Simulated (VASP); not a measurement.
# BeAl3 in VASP: further runs

BeAl3 is run at these levels: PBE, PBEsol; tasks: single point.

All numbers are computed with VASP 6.6.1; they aren't measurements. Logs are shortened: lines on timing, memory, paths and dates and some standing lists are left out, and cuts for length are marked.

**1. The cell of the first run**

The structure is tetragonal, space group I4/mmm (No. 139). Conventional cell: a = 3.948 Å, b = 3.948 Å, c = 7.830 Å, α = 90.00°, β = 90.00°, γ = 90.00°. Within 3.7 Å of Be (site symmetry 4/mmm) lie 12 Al at 2.78 to 2.79 Å. Within 3.7 Å of Al (site symmetry -4m2) lie 4 Be at 2.78 Å and 8 Al at 2.78 to 2.79 Å. Al (site symmetry 4/mmm) has 8 Al at 2.78 Å and 4 Be at 2.79 Å within 3.7 Å.

**2. Single point, PBE (strained)**

Contents of INCAR:

```
SYSTEM = BeAl3
  PREC = Accurate
  ENCUT = 520
  EDIFF = 1E-7
  ISMEAR = 0
  SIGMA = 0.1
  LREAL = .False.
  LASPH = .True.
  NELM = 100
  ALGO = Normal
  ISIF = 2
  LWAVE = .False.
  LCHARG = .False.
  GGA = PE
  NBANDS = 14
```

Contents of KPOINTS:

```
Automatic mesh
0
Gamma
  16 16 16
  0 0 0
```

Contents of POSCAR:

```
BeAl3
1.0
   -1.9739264009      1.9739264009      3.9148329316
    1.9739264009     -1.9739264009      3.9148329316
    1.9739264009      1.9739264009     -3.9148329316
Be Al
1 3
Direct
    0.0000000000      0.0000000000      0.0000000000
    0.7500000000      0.2500000000      0.5000000000
    0.2500000000      0.7500000000      0.5000000000
    0.5000000000      0.5000000000      0.0000000000
```

Potentials or basis: VASP PAW PBE potentials, release 64 (Be, Al).

The run is started by

```sh
$ cat potpaw_PBE.64/Be/POTCAR potpaw_PBE.64/Al/POTCAR > POTCAR
$ mpirun -np 1 vasp_std > vasp.out
```

OUTCAR:

```text
SYSTEM = BeAl3
   PREC = Accurate
   ENCUT = 520
   EDIFF = 1E-7
   ISMEAR = 0
   LREAL = .False.
   LASPH = .True.
   NELM = 100
   ISIF = 2
   GGA = PE

 ion  position               nearest neighbor table
   1  0.000  0.000  0.000-   2 2.78   3 2.78   2 2.78   3 2.78   2 2.78   3 2.78   2 2.78   3 2.78
                             4 2.79   4 2.79   4 2.79   4 2.79
   2  0.750  0.250  0.500-   4 2.78   1 2.78   1 2.78   4 2.78   1 2.78   4 2.78   4 2.78   1 2.78
                             3 2.79   3 2.79   3 2.79   3 2.79
   3  0.250  0.750  0.500-   1 2.78   4 2.78   1 2.78   4 2.78   1 2.78   4 2.78   1 2.78   4 2.78
                             2 2.79   2 2.79   2 2.79   2 2.79
   4  0.500  0.500  0.000-   3 2.78   2 2.78   2 2.78   3 2.78   2 2.78   3 2.78   3 2.78   2 2.78
                             1 2.79   1 2.79   1 2.79   1 2.79

  LATTYP: Found a body centered tetragonal cell.
 ALAT       =     3.9478528018
 C/A-ratio  =     1.9832719851

  Lattice vectors:

 A1 = (  -1.9739264009,   1.9739264009,   3.9148329316)
 A2 = (   1.9739264009,  -1.9739264009,   3.9148329316)
 A3 = (   1.9739264009,   1.9739264009,  -3.9148329316)

Analysis of symmetry for initial positions (statically):
=====================================================================
 Subroutine PRICEL returns:
 Original cell was already a primitive cell.

 Routine SETGRP: Setting up the symmetry group for a
 body centered tetragonal supercell.

 Subroutine GETGRP returns: Found 16 space group operations
 (whereof 16 operations were pure point group operations)
 out of a pool of 16 trial point group operations.

The static configuration has the point symmetry D_4h.

Analysis of symmetry for dynamics (positions and initial velocities):
=====================================================================
 Subroutine PRICEL returns:
 Original cell was already a primitive cell.

 Routine SETGRP: Setting up the symmetry group for a
 body centered tetragonal supercell.

 Subroutine GETGRP returns: Found 16 space group operations
 (whereof 16 operations were pure point group operations)
 out of a pool of 16 trial point group operations.

The dynamic configuration has the point symmetry D_4h.

 Subroutine INISYM returns: Found 16 space group operations
 (whereof 16 operations are pure point group operations),
 and found     1 'primitive' translations

----------------------------------------------------------------------------------------

                                     Primitive cell

  volume of cell :      61.0148

  direct lattice vectors                    reciprocal lattice vectors
    -1.973926401  1.973926401  3.914832932     0.000000000  0.253302251  0.127719371
     1.973926401 -1.973926401  3.914832932     0.253302251  0.000000000  0.127719371
     1.973926401  1.973926401 -3.914832932     0.253302251  0.253302251  0.000000000

  length of vectors
     4.808189655  4.808189655  4.808189655     0.283679869  0.283679869  0.358223478

  position of ions in fractional coordinates (direct lattice)
     0.000000000  0.000000000  0.000000000
     0.750000000  0.250000000  0.500000000
     0.250000000  0.750000000  0.500000000
     0.500000000  0.500000000  0.000000000

  ion indices of the primitive-cell ions
   primitive index   ion index
                 1           1
                 2           2
                 3           3
                 4           4

----------------------------------------------------------------------------------------

 KPOINTS: Automatic mesh

Automatic generation of k-mesh.
 Grid dimensions read from file:
 generate k-points for:   16   16   16

 Generating k-lattice:

  Cartesian coordinates                     Fractional coordinates (reciprocal lattice)
     0.000000000  0.015831391  0.007982461     0.062500000  0.000000000  0.000000000
     0.015831391  0.000000000  0.007982461     0.000000000  0.062500000  0.000000000
     0.015831391  0.015831391  0.000000000     0.000000000  0.000000000  0.062500000

  Length of vectors
     0.017729992  0.017729992  0.022388967

  Shift w.r.t. Gamma in fractional coordinates (k-lattice)
     0.000000000  0.000000000  0.000000000

 Subroutine IBZKPT returns following result:
 ===========================================

 Found    349 irreducible k-points:

 Following reciprocal coordinates:
            Coordinates               Weight
  0.000000  0.000000  0.000000      1.000000
  0.062500  0.000000  0.000000      8.000000
  0.125000  0.000000  0.000000      8.000000
  0.187500 -0.000000  0.000000      8.000000
  0.250000  0.000000  0.000000      8.000000
  0.312500  0.000000  0.000000      8.000000
[... 16 lines left out ...]
 -0.125000  0.062500  0.000000     16.000000
 -0.062500  0.062500  0.000000      4.000000
 [... further k-points ...]
   k-points           NKPTS =    349   k-points in BZ     NKDIM =    349   number of bands    NBANDS=     14
   number of dos      NEDOS =    301   number of ions     NIONS =      4
   total plane-waves  NPLWV =  46656
   dimension x,y,z NGX =    36 NGY =   36 NGZ =   36
   dimension x,y,z NGXF=    72 NGYF=   72 NGZF=   72
   ions per type =               1   3
   NGX,Y,Z   is equivalent  to a cutoff of  12.45, 12.45, 12.45 a.u.
   NGXF,Y,Z  is equivalent  to a cutoff of  24.89, 24.89, 24.89 a.u.
 SYSTEM =  BeAl3
   PREC   = accura    normal or accurate (medium, high low for compatibility)
   ISTART =      0    job   : 0-new  1-cont  2-samecut
   ICHARG =      2    charge: 1-file 2-atom 10-const
   ISPIN  =      1    spin polarized calculation?
   LNONCOLLINEAR =      F non collinear calculations
   LSORBIT =      F    spin-orbit coupling
   LASPH  =      T    aspherical Exc in radial PAW
   ENCUT  =  520.0 eV  38.22 Ry    6.18 a.u.   8.94  8.94  8.94*2*pi/ulx,y,z
   NELM   =    100;   NELMIN=  2; NELMDL= -5     # of ELM steps
   EDIFF  = 0.1E-06   stopping-criterion for ELM
   LREAL  =      F    real-space projection
   EDIFFG = 0.1E-05   stopping-criterion for IOM
   NSW    =      0    number of steps for IOM
   IBRION =     -1    ionic relax: 0-MD 1-quasi-New 2-CG
   NFREE  =      0    steps in history (QN), initial steepest desc. (CG)
   ISIF   =      2    stress and relaxation
   ISYM   =      2    0-nonsym 1-usesym 2-fastsym
   POTIM  = 0.5000    time-step for ionic-motion
   TEBEG  =    0.0;   TEEND  =   0.0 temperature during run
   PSTRESS=    0.0 pullay stress
   NELECT =      11.0000    total number of electrons
   NUPDOWN=      -1.0000    fix difference up-down
   EMIN   =  10.00;   EMAX   =-10.00  energy-range for DOS
   EFERMI =   0.00;   METHOD = LEGACY
   ISMEAR =     0;   SIGMA  =   0.10  broadening in eV -4-tet -1-fermi 0-gaus
   EFERMI_NEDOS =   21; number of points for ismear=-14 and -15
   IALGO  =     38    algorithm
   IMIX   =      4    mixing-type and parameters
     AMIX     =   0.40;   BMIX     =  1.00
     AMIX_MAG =   1.60;   BMIX_MAG =  1.00
  volume/ion in A,a.u.               =      15.25       102.94
  Fermi-wavevector in a.u.,A,eV,Ry     =   0.924827  1.747670 11.637140  0.855306
  Thomas-Fermi vector in A             =   2.050615
   LORBIT       =      0    0 simple, 1 ext, 2 COOP (PROOUT), +10 PAW based schemes
   GGA     = PE    functional components
   LHFCALC =     F    Hartree Fock is set to
   AEXX    =    0.0000 exact exchange contribution
   IVDW    =     0    specifies the selected vdW correction
   LEPSILON=     F    determine dielectric tensor
   LRPA    =     F    only Hartree local field effects (RPA)
 non-spin polarized calculation
 Gauss-broadening in eV      SIGMA  =   0.10
  energy-cutoff  :      520.00
  volume of cell :       61.01
 maximum number of plane-waves:      1674
   NGX = 17   NGY = 17   NGZ = 17

 number of electron      11.0000000 magnetization

 Free energy of the ion-electron system (eV)
  ---------------------------------------------------
  ext. energy  EPLUGINS =         0.00000000
  ---------------------------------------------------
  free energy    TOTEN  =       -14.33983037 eV

  energy without entropy =      -14.33203880  energy(sigma->0) =      -14.33593458

 E-fermi :   7.2534     XC(G=0): -10.0498

 val. band max:        7.2499982402   @ k =   0.3125   0.2500   0.1250
 cond. band min:       7.2692991195   @ k =   0.2500   0.2500   0.0000
 fundamental gap:      0.0193008793
 Fermi energy:         7.2533514070

 k-point     1 :       0.0000    0.0000    0.0000
  band No.  band energies     occupation
      1      -3.5548      2.00000
      2       4.7582      2.00000
      3       6.6608      2.00000
      4       6.8553      2.00000
      5       6.8553      2.00000
      6       6.8976      2.00000
      7       6.8976      2.00000
      8       7.6077      0.00000
      9       8.4127      0.00000
     10       9.2082      0.00000
     11       9.8040      0.00000
     12      13.1920      0.00000
     13      13.1920      0.00000
     14      13.6293      0.00000

 k-point     2 :       0.0625    0.0000    0.0000
  band No.  band energies     occupation
      1      -3.5099      2.00000
      2       4.6452      2.00000
      3       6.0813      2.00000
      4       6.6059      2.00000
      5       6.6399      2.00000
      6       6.8779      2.00000
      7       7.1986      1.56135
      8       8.0031      0.00000
      9       8.6558      0.00000
     10       9.5917      0.00000
     11      10.0491      0.00000
     12      12.3481      0.00000
     13      13.0230      0.00000
     14      14.5439      0.00000
[... 343 lines left out ...]
      1      -3.3668      2.00000
      2       4.7645      2.00000
      3       5.2476      2.00000
      4       5.7797      2.00000
      5       6.3167      2.00000
      6       6.7977      2.00000
      7       7.0371      1.99777
      8       8.8898      0.00000
      9       9.5162      0.00000
     10      10.3932      0.00000
     11      10.6885      0.00000
     12      11.0276      0.00000
     13      13.0231      0.00000
     14      15.5516      0.00000

 k-point    24 :      -0.0625    0.0625    0.0000
  band No.  band energies     occupation
      1      -3.4832      2.00000
      2       4.8237      2.00000
      3       6.1628      2.00000
      4       6.3398      2.00000
      5       6.5041      2.00000
      6       6.5301      2.00000
      7       6.8049      2.00000
      8       8.4806      0.00000
      9       9.0653      0.00000
     10       9.7246      0.00000
     11      10.1382      0.00000
     12      11.7433      0.00000
     13      13.2543      0.00000
     14      14.7570      0.00000

 [... further k-points ...]

------------------------ aborting loop because EDIFF is reached ----------------------------------------

  FORCE on cell =-STRESS in cart. coord.  units (eV):
  Direction    XX          YY          ZZ          XY          YZ          ZX
  --------------------------------------------------------------------------------------
  -------------------------------------------------------------------------------------
  Total       -1.3604400     -1.3604400     -1.0570378      0.0000000     -0.0000000      0.0000000
  in kB      -35.7235693    -35.7235693    -27.7565808      0.0000000     -0.0000000      0.0000000
  external PRESSURE =     -33.0679065 kB  Pullay stress =       0.0000000 kB

 VOLUME and BASIS-vectors are now :
 -----------------------------------------------------------------------------
  energy-cutoff  :      520.00
  volume of cell :       61.01
      direct lattice vectors                 reciprocal lattice vectors
    -1.973926401  1.973926401  3.914832932     0.000000000  0.253302251  0.127719371
     1.973926401 -1.973926401  3.914832932     0.253302251  0.000000000  0.127719371
     1.973926401  1.973926401 -3.914832932     0.253302251  0.253302251  0.000000000

 POSITION                                       TOTAL-FORCE (eV/Angst)
 -----------------------------------------------------------------------------------
      0.00000      0.00000      0.00000         0.000000     -0.000000     -0.000000
      0.00000      1.97393      1.95742         0.000000      0.000000      0.000000
      1.97393      0.00000      1.95742        -0.000000     -0.000000     -0.000000
      0.00000      0.00000      3.91483         0.000000     -0.000000     -0.000000
 -----------------------------------------------------------------------------------
    total drift:                               -0.000000      0.000000     -0.000000

  FREE ENERGIE OF THE ION-ELECTRON SYSTEM (eV)
  ---------------------------------------------------
  free  energy   TOTEN  =       -14.3398303662 eV

  energy  without entropy=      -14.3320388007  energy(sigma->0) =      -14.33593458
```

Run time: 4.4 min. Hardware: 1 thread of Intel Xeon Platinum 8259CL at 2.50GHz (Skylake/Cascade Lake), shared host; peak memory 0.39 GiB.

What came out:

```yaml
Free_energy: -14.3398 eV
Pressure: -3.3 GPa
Band_gap_on_the_k_mesh: zero (an odd number of electrons rules out a gap without spin polarisation)
```

Levels at points of the mesh, in eV from the Fermi level:
```csv
k point,band 1,band 2,band 3,band 4,band 5,band 6,band 7,band 8,band 9,band 10
"(0.00, 0.00, 0.00)",-10.81,-2.50,-0.59,-0.40,-0.40,-0.36,-0.36,0.35,1.16,1.95
"(0.50, 0.00, 0.00)",-8.21,-7.67,-3.48,-3.30,0.04,0.25,1.60,2.36,4.11,5.13
"(0.50, 0.50, 0.00)",-6.39,-6.21,-4.46,-4.15,-3.93,-3.12,1.59,2.23,3.42,4.06
"(0.50, 0.50, 0.50)",-8.82,-8.12,-2.61,-2.61,-0.80,-0.72,5.53,5.95,5.95,6.35
```

Caveat: the cell differs from its parent crystal (strained); the cell stands under tension.

**3. Single point, PBEsol (strained and its atoms moved)**

Contents of INCAR:

```
SYSTEM = BeAl3
  ALGO = Normal
  EDIFF = 1E-7
  ENCUT = 520
  GGA = PS
  ISIF = 2
  ISMEAR = 0
  LASPH = .TRUE.
  LCHARG = .FALSE.
  LREAL = .FALSE.
  LWAVE = .FALSE.
  NBANDS = 14
  NELM = 100
  PREC = Accurate
  SIGMA = 0.1
```

Contents of KPOINTS:

```
k-points
0
G
  14 14 14
  0 0 0
```

Contents of POSCAR:

```
BeAl3
1.0
   -1.8915859695      1.8501505685      3.9152023896
    1.9995160114     -1.8501505685      3.9696225814
    1.8915859695      1.8501505685     -3.9152023896
Be Al
1 3
Direct
    0.0000000000      0.0000000000      0.0000000000
    0.7553501543      0.2579400276      0.5025898733
    0.2446498457      0.7420599724      0.4974101267
    0.5000000000      0.5000000000      0.0000000000
```

Potentials or basis: VASP PAW PBE potentials, release 64 (Be, Al).

The run is started by

```sh
$ cat potpaw_PBE.64/Be/POTCAR potpaw_PBE.64/Al/POTCAR > POTCAR
$ mpirun -np 1 vasp_std > vasp.out
```

Run time: 9.5 min. Hardware: 1 thread of Intel Xeon Platinum 8259CL at 2.50GHz (Skylake/Cascade Lake), shared host; peak memory 0.6 GiB.

The run converged. Its results:

```yaml
Free_energy: -15.5735 eV
Pressure: 2.0 GPa
Largest_force: 0.402 eV/Å
Band_gap_on_the_k_mesh: zero (an odd number of electrons rules out a gap without spin polarisation)
```

Forces in eV/Å, atoms in the order of the input:
```
Be   0.000  0.000  0.000
Al  -0.181  0.000 -0.359
Al   0.181  0.000  0.359
Al   0.000  0.000  0.000
```

Stress tensor (GPa, compression positive):
```
 0.17  0.00 -0.90
 0.00  5.98  0.00
-0.90  0.00 -0.11
```

Levels at points of the mesh, in eV from the Fermi level:
| k point | band 3 | band 4 | band 5 | band 6 | band 7 | band 8 |
| --- | --- | --- | --- | --- | --- | --- |
| (0.00, 0.00, 0.00) | -1.22 | -0.75 | -0.70 | 0.05 | 0.17 | 0.30 |
| (0.50, 0.00, 0.00) | -3.71 | -3.60 | -0.08 | 0.35 | 1.71 | 2.54 |
| (0.00, 0.50, 0.00) | -3.82 | -3.57 | 0.63 | 0.92 | 2.51 | 3.43 |
| (0.50, 0.50, 0.00) | -4.73 | -4.35 | -3.97 | -3.11 | 1.29 | 1.99 |
| (0.50, 0.00, 0.50) | -4.17 | -3.87 | 0.58 | 0.72 | 2.31 | 3.33 |
| (0.50, 0.50, 0.50) | -2.88 | -2.06 | -0.92 | 0.13 | 5.10 | 5.95 |

Caveat: the cell differs from its parent crystal (strained and its atoms moved); the PAW data sets were made with another functional, which shifts forces and pressure a little.

**4. Single point, PBEsol (strained)**

Contents of INCAR:

```
PREC = Accurate ; ENCUT = 520
EDIFF = 1E-6 ; ISMEAR = 0
SIGMA = 0.1 ; LREAL = F
LASPH = T ; NELM = 100
ALGO = Normal ; ISIF = 2
LWAVE = F ; LCHARG = F
GGA = PS ; NBANDS = 14
```

Contents of KPOINTS:

```
regular mesh
0
Gamma
  16 16 16
```

Contents of POSCAR:

```
BeAl3
1.0
   -1.9288869916      1.9288869916      3.7677291380
    1.9288869916     -1.9288869916      3.7677291380
    1.9288869916      1.9288869916     -3.7677291380
Be Al
1 3
Direct
    0.0000000000      0.0000000000      0.0000000000
    0.7500000000      0.2500000000      0.5000000000
    0.2500000000      0.7500000000      0.5000000000
    0.5000000000      0.5000000000      0.0000000000
```

The run is started by

```sh
$ cat potpaw_PBE.64/Be/POTCAR potpaw_PBE.64/Al/POTCAR > POTCAR
$ mpirun -np 1 vasp_std > vasp.out
```

Wall time 3.6 min (1 thread of Intel Xeon Platinum 8259CL at 2.50GHz (Skylake/Cascade Lake), shared host); peak memory 0.37 GiB.

The run converged. Its results:

| Property | Result |
| --- | --- |
| Free energy | -15.6183 eV |
| Pressure | 2.9 GPa |
| Band gap on the k mesh | zero (an odd number of electrons rules out a gap without spin polarisation) |

Stress tensor (GPa, compression positive):
```
2.20 0.00 0.00
0.00 2.20 0.00
0.00 0.00 4.29
```

Levels at points of the mesh, in eV from the Fermi level:
```tsv
k point	band 3	band 4	band 5	band 6	band 7	band 8
(0.00, 0.00, 0.00)	-0.52	-0.52	-0.40	-0.40	-0.33	0.16
(0.50, 0.00, 0.00)	-3.57	-3.39	-0.11	0.18	1.68	2.53
(0.50, 0.50, 0.00)	-4.75	-4.46	-3.95	-3.18	1.72	2.47
(0.50, 0.50, 0.50)	-2.84	-2.84	-0.84	-0.83	5.95	6.47
```

Caveat: the cell differs from its parent crystal (strained); the PAW data sets were made with another functional, which shifts forces and pressure a little.

**5. Summary**

| level | cell | k mesh | gap on the mesh (eV) | pressure (GPa) |
| --- | --- | --- | --- | --- |
| PBE | a = 4.808 Å, angles 131.5, 131.5, 71.0°, 4 atoms, strained | 16 × 16 × 16 | none | -3.3 |
| PBEsol | a = 4.725, b = 4.814 Å, angles 131.9, 133.9, 68.5°, 4 atoms, strained and its atoms moved | 14 × 14 × 14 | none | 2.0 |
| PBEsol | a = 4.652 Å, angles 131.0, 131.0, 71.8°, 4 atoms, strained | 16 × 16 × 16 | none | 2.9 |

Alike in all rows: task single point; potentials or basis VASP PAW PBE potentials, release 64 (Be, Al); no spin polarisation; cutoff (eV) 520; smearing gaussian 0.1 eV.

Caveats: the PAW data sets were made with another functional, which shifts forces and pressure a little (at least some runs); the cell stands under tension (at least some runs).

Absolute energies hang on the potentials; compare differences alone.
